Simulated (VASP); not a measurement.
Input of a VASP 6.6.1 run:

Contents of INCAR:

```
SYSTEM = Hf6TaO16
PREC     = Accurate       ! precision mode
ENCUT    = 520            ! plane-wave cutoff, eV
EDIFF    = 1E-6           ! SCF threshold, eV
ISMEAR   = -1             ! smearing method
SIGMA    = 0.01           ! smearing width, eV
LREAL    = .FALSE.        ! projectors in reciprocal space
LASPH    = .TRUE.         ! aspherical terms in the spheres
NELM     = 120            ! most SCF steps
ALGO     = Normal         ! electronic algorithm
ISIF     = 2              ! what is computed and relaxed
LWAVE    = .FALSE.        ! write WAVECAR
LCHARG   = .FALSE.        ! write CHGCAR
NBANDS   = 100            ! bands
NELECT   = 170.0        
GGA_COMPAT= .FALSE.
```

The input KPOINTS:

```
Automatic mesh
0
Gamma
  1 1 1
  0.25 0.25 0.25
```

POSCAR

```
Hf6TaO16
1.0
    0.0000000000      5.0697034800      5.1017273300
    5.2943205200      0.0000000000      5.1017273300
    5.2943205200      5.0697034800      0.0000000000
Hf Ta O
6 1 16
Direct
    0.2504128600      0.0163088700      0.0204706100
    0.7803886500      0.9975703600      0.4626631200
    0.2251649100      0.0569080500      0.4878585600
    0.7155360900      0.5282357400     -0.0030127700
    0.2556521600      0.5144159500      0.4607904400
    0.7676536800      1.0107970900      0.9431286500
    0.7437641900      0.5298540300      0.5033025500
   -0.0117201700      0.2905302400      0.0772591100
    0.5476347900      0.8371779200      0.5226636600
    0.4487404600      0.4976867600      0.5951529600
    0.9146519800      0.9368043400      0.1656444900
    0.0839393200      0.4060054500      0.3721194400
    0.6259589400      0.8990654900      0.8263021500
    0.3671824700      0.6733383100      0.1195957200
    0.8300430000      0.1883486700      0.5646389600
    0.1296688100      0.8774228600      0.3980170200
    0.6935010100      0.3496990600      0.8607878500
    0.4180791700      0.0730066900      0.1408512400
    0.8992999500      0.6170997000      0.6298539500
    0.2423761600      0.1790028500      0.6982120800
    0.7401379200      0.6540726500      0.1954632700
    0.0837739400      0.8545999100      0.7908090600
    0.5598925300      0.2862188600      0.3175226200
```

Potentials or basis: VASP PAW LDA potentials, release 64 (Hf_pv, Ta_pv, O).

Run with:

```bash
$ cat potpaw_LDA.64/Hf_pv/POTCAR potpaw_LDA.64/Ta_pv/POTCAR potpaw_LDA.64/O/POTCAR > POTCAR
$ mpirun -np 1 vasp_std > vasp.out
```

Problem. Predict the largest force.

Solution. 0.790 eV/Å.

Forces in eV/Å, atoms in the order of the input:
```
Hf   0.297  0.155  0.103
Hf  -0.142  0.059  0.026
Hf  -0.056 -0.021 -0.223
Hf  -0.173 -0.040  0.005
Hf  -0.017  0.063 -0.098
Hf  -0.248  0.066 -0.019
Ta   0.249  0.050  0.170
O   -0.163 -0.281 -0.145
O    0.070 -0.038  0.235
O   -0.550 -0.412  0.119
O    0.326 -0.095 -0.025
O    0.155  0.481 -0.290
O   -0.047  0.252  0.063
O    0.323  0.278  0.122
O   -0.062  0.132 -0.056
O    0.042 -0.096 -0.037
O   -0.214  0.276 -0.093
O   -0.149 -0.153 -0.296
O    0.019 -0.203  0.038
O   -0.045 -0.031 -0.057
O   -0.034 -0.031 -0.178
O    0.388 -0.568  0.391
O    0.032  0.157  0.246
```

Caveat: the cell carries a net charge on a neutralising background, which shifts energy and pressure.

Cost: the LDA single point behind this (23 atoms in its input) took 5.2 min of wall time on one MPI rank of Intel Xeon (Emerald Rapids). The host was shared with other jobs.
